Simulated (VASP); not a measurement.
# AlAs in VASP: notebook, part 2 of 2

VASP 6.6.1.

## 3. Single point, PBE+D3(BJ)

File INCAR:

```
SYSTEM = AlAs
PREC = Accurate
ENCUT = 400
EDIFF = 1E-6
ISMEAR = 0
SIGMA = 0.05
LREAL = .False.
LASPH = .True.
NELM = 120
ALGO = Normal
ISIF = 2
LWAVE = .False.
LCHARG = .False.
LDIPOL = .True.
IDIPOL = 3
DIPOL = 0.5 0.5 0.391
GGA = PE
IVDW = 12
NBANDS = 16
GGA_COMPAT = .False.
NELMDL = -8
```

File KPOINTS:

```
Automatic mesh
0
Gamma
  9 9 1
  0 0 0
```

File POSCAR:

```
AlAs
1.0
    4.0381638196      0.0000000000      0.0000000000
   -2.0190819098      3.4971524524      0.0000000000
    0.0000000000      0.0000000000     18.4172774201
Al As
2 2
Direct
    0.3333333333      0.6666666667      0.2692384220
    0.6666666667      0.3333333333      0.5368479387
    0.6666666667      0.3333333333      0.2443357885
    0.3333333333      0.6666666667      0.5119453052
```

Potentials or basis: VASP PAW PBE potentials, release 64 (Al, As).

On the command line:

```console
$ cat potpaw_PBE.64/Al/POTCAR potpaw_PBE.64/As/POTCAR > POTCAR
$ mpirun -np 1 vasp_std > vasp.out
```

OUTCAR:

```text
SYSTEM = AlAs
   PREC = Accurate
   ENCUT = 400
   EDIFF = 1E-6
   ISMEAR = 0
   LREAL = .False.
   LASPH = .True.
   NELM = 120
   ISIF = 2
   GGA = PE
   IVDW = 12
   NELMDL = -8
 IVDW          = 12

 ion  position               nearest neighbor table
   1  0.333  0.667  0.269-   3 2.38   3 2.38   3 2.38
   2  0.667  0.333  0.537-   4 2.38   4 2.38   4 2.38
   3  0.667  0.333  0.244-   1 2.38   1 2.38   1 2.38
   4  0.333  0.667  0.512-   2 2.38   2 2.38   2 2.38

  LATTYP: Found a hexagonal cell.
 ALAT       =     4.0381638196
 C/A-ratio  =     4.5608049210

  Lattice vectors:

 A1 = (   4.0381638196,   0.0000000000,   0.0000000000)
 A2 = (  -2.0190819098,   3.4971524524,   0.0000000000)
 A3 = (   0.0000000000,   0.0000000000,  18.4172774201)

Analysis of symmetry for initial positions (statically):
=====================================================================
 Subroutine PRICEL returns:
 Original cell was already a primitive cell.

 Routine SETGRP: Setting up the symmetry group for a
 hexagonal supercell.

 Subroutine GETGRP returns: Found  6 space group operations
[... 166 lines left out ...]
 k-point     1 :       0.0000    0.0000    0.0000
  band No.  band energies     occupation
      1     -13.4055      2.00000
      2     -12.4793      2.00000
      3      -4.6689      2.00000
      4      -3.6188      2.00000
      5      -3.0585      2.00000
      6      -3.0585      2.00000
[... 205 lines left out ...]
      3      -7.4483      2.00000
      4      -6.5280      2.00000
      5      -5.7370      2.00000
      6      -4.8136      2.00000
[... 8 lines left out ...]
     15       4.6858      0.00000
     16       4.8826      0.00000

------------------------ aborting loop because EDIFF is reached ----------------------------------------

 vacuum level on the upper side and lower side of the slab       (xc-potential included)        -1.033         0.639

 Edisp (eV)   -0.63941

 E8    (eV) :    -0.2847

  FORCE on cell =-STRESS in cart. coord.  units (eV):
  Direction    XX          YY          ZZ          XY          YZ          ZX
  --------------------------------------------------------------------------------------
  -------------------------------------------------------------------------------------
  Total       0.09217     0.09217    -0.62599     0.00000     0.00000     0.00000
  in kB       0.56778     0.56778    -3.85612     0.00000     0.00000     0.00000
  external pressure =       -0.91 kB  Pullay stress =        0.00 kB

 VOLUME and BASIS-vectors are now :
 -----------------------------------------------------------------------------
  energy-cutoff  :      400.00
  volume of cell :      260.09
      direct lattice vectors                 reciprocal lattice vectors
     4.038163820  0.000000000  0.000000000     0.247637304  0.142973464  0.000000000
    -2.019081910  3.497152452  0.000000000     0.000000000  0.285946928  0.000000000
     0.000000000  0.000000000 18.417277420     0.000000000  0.000000000  0.054296842

 POSITION                                       TOTAL-FORCE (eV/Angst)
 -----------------------------------------------------------------------------------
     -0.00000      2.33143      4.95864         0.000000     -0.000000      0.098102
      2.01908      1.16572      9.88728         0.000000     -0.000000     -0.051887
      2.01908      1.16572      4.50000        -0.000000     -0.000000      0.029178
     -0.00000      2.33143      9.42864         0.000000      0.000000     -0.075394
 -----------------------------------------------------------------------------------
    total drift:                               -0.000000     -0.000000     -0.000070

  FREE ENERGIE OF THE ION-ELECTRON SYSTEM (eV)
  ---------------------------------------------------
  free  energy   TOTEN  =       -17.4241856663 eV

  energy  without entropy=      -17.4241856663  energy(sigma->0) =      -17.42418567

 vacuum level on the upper side and lower side of the slab         2.132         3.911
```

It used 61 s of CPU time on 1 thread of Intel Xeon 8481C (shared host).

What came out:

```yaml
Free_energy: -17.4242 eV
Largest_force: 0.098 eV/Å
Band_gap_on_the_k_mesh: 0.91 eV (least direct gap 1.26 eV)
Dispersion_energy_per_atom: -0.160 eV
```

Forces in eV/Å, atoms in the order of the input:
```
Al   0.000  0.000  0.098
Al   0.000  0.000 -0.052
As   0.000  0.000  0.029
As   0.000  0.000 -0.075
```

## 4. Single point, PBE+D3(BJ)

Changes to INCAR since step 3:

```diff
@@ -15,3 +15,3 @@
 IDIPOL = 3
-DIPOL = 0.5 0.5 0.391
+DIPOL = 0.5 0.5 0.358
 GGA = PE
```

KPOINTS is that of step 3.

File POSCAR:

```
AlAs
1.0
    4.0381638196      0.0000000000      0.0000000000
   -2.0190819098      3.4971524524      0.0000000000
    0.0000000000      0.0000000000     18.4172774201
Al As
2 2
Direct
    0.3333333333      0.6666666667      0.2692384220
    0.6666666667      0.3333333333      0.4716917285
    0.6666666667      0.3333333333      0.2443357885
    0.3333333333      0.6666666667      0.4467890950
```

On the command line:

```console
$ cat potpaw_PBE.64/Al/POTCAR potpaw_PBE.64/As/POTCAR > POTCAR
$ mpirun -np 1 vasp_std > vasp.out
```

It took 54 s on 1 thread of Intel Xeon 8481C, shared host; peak memory 0.3 GiB.

It converged, with:

```
Free energy                : -17.7033 eV
Largest force              : 0.410 eV/Å
Band gap on the k mesh     : 0.99 eV (least direct gap 1.10 eV)
Dispersion energy per atom : -0.194 eV
```

Forces in eV/Å, atoms in the order of the input:
```
Al   0.000  0.000  0.410
Al   0.000  0.000 -0.187
As   0.000  0.000 -0.053
As   0.000  0.000 -0.171
```

Levels at points of the mesh, in eV from the valence-band top:
```csv
k point,band 5,band 6,band 7,band 8,band 9,band 10,band 11,band 12
"(0.00, 0.00, 0.00)",-1.51,-1.41,-0.31,-0.31,1.07,1.93,2.97,3.80
```

## 5. The runs side by side

| cell | gap on the mesh (eV) | largest force (eV/Å) |
| --- | --- | --- |
| as given, atomic positions A | 0.98 | 0.06 |
| as given, atomic positions B | 0.91 | 0.10 |
| as given, atomic positions C | 0.99 | 0.41 |

Alike in all rows: task single point; level PBE+D3(BJ); potentials or basis VASP PAW PBE potentials, release 64 (Al, As); no spin polarisation; k mesh 9 × 9 × 1; cutoff (eV) 400; smearing gaussian 0.05 eV.

Total energies depend on the potentials used, so only differences within one code and one set of settings carry meaning.
